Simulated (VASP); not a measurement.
Wanted: the native input for a VASP 6.6.1 run.

```
Task                   : single point
Functional             : PBE
Potentials or basis    : VASP PAW PBE potentials, release 64 (V_sv, O)
Cutoff                 : 520 eV
k mesh                 : 8 × 8 × 8
Occupations            : fermi-dirac, width 0.0612256 eV
Spin                   : no spin polarisation
Dipole correction      : no
Further INCAR settings : ALGO = Normal; EDIFF = 1e-06; NBANDS = 69
```

The structure of V2O5 (cubic X2O5 type) lies in POSCAR:

```
V2O5
1.0
    4.9963062004      0.0000000000      0.0000000000
    0.0000000000      4.9963062004      0.0000000000
    0.0000000000      0.0000000000      4.9963062004
V O
4 10
Direct
    0.0000000000      0.0000000000      0.0000000000
    0.5000000000      0.5000000000      0.0000000000
    0.5000000000      0.0000000000      0.5000000000
    0.0000000000      0.5000000000      0.5000000000
    0.5000000000      0.0000000000      0.0000000000
    0.0000000000      0.5000000000      0.0000000000
    0.0000000000      0.0000000000      0.5000000000
    0.5000000000      0.5000000000      0.5000000000
    0.7500000000      0.7500000000      0.2500000000
    0.7500000000      0.2500000000      0.7500000000
    0.2500000000      0.7500000000      0.7500000000
    0.7500000000      0.2500000000      0.2500000000
    0.2500000000      0.7500000000      0.2500000000
    0.2500000000      0.2500000000      0.7500000000
```

These files were run (other wordings do the same):

INCAR

```
SYSTEM = V2O5
  PREC = Accurate
  ENCUT = 520
  EDIFF = 1E-6
  ISMEAR = -1
  SIGMA = 0.06122561905347299
  LREAL = .False.
  LASPH = .True.
  NELM = 80
  ALGO = Normal
  ISIF = 2
  LWAVE = .False.
  LCHARG = .False.
  GGA = PE
  NBANDS = 69
```

KPOINTS

```
Automatic mesh
0
Gamma
  8 8 8
  0 0 0
```

Potentials or basis: VASP PAW PBE potentials, release 64 (V_sv, O).

The run is started by

```sh
$ cat potpaw_PBE.64/V_sv/POTCAR potpaw_PBE.64/O/POTCAR > POTCAR
$ mpirun -np 1 vasp_std > vasp.out
```

It gave:

The pressure is -7.9 GPa. The band gap on the k mesh is zero (band 56 reaches 7.06 eV, above the bottom of band 57 at 6.51 eV).

Caveat: the run has no spin polarisation; semilocal functionals often make such compounds metallic where correlation or magnetic order opens a gap, which also shifts bond lengths.

It took 7.4 min on 1 thread of Oxide Virtual Turin-like Processor (shared host), peak memory 0.33 GiB.
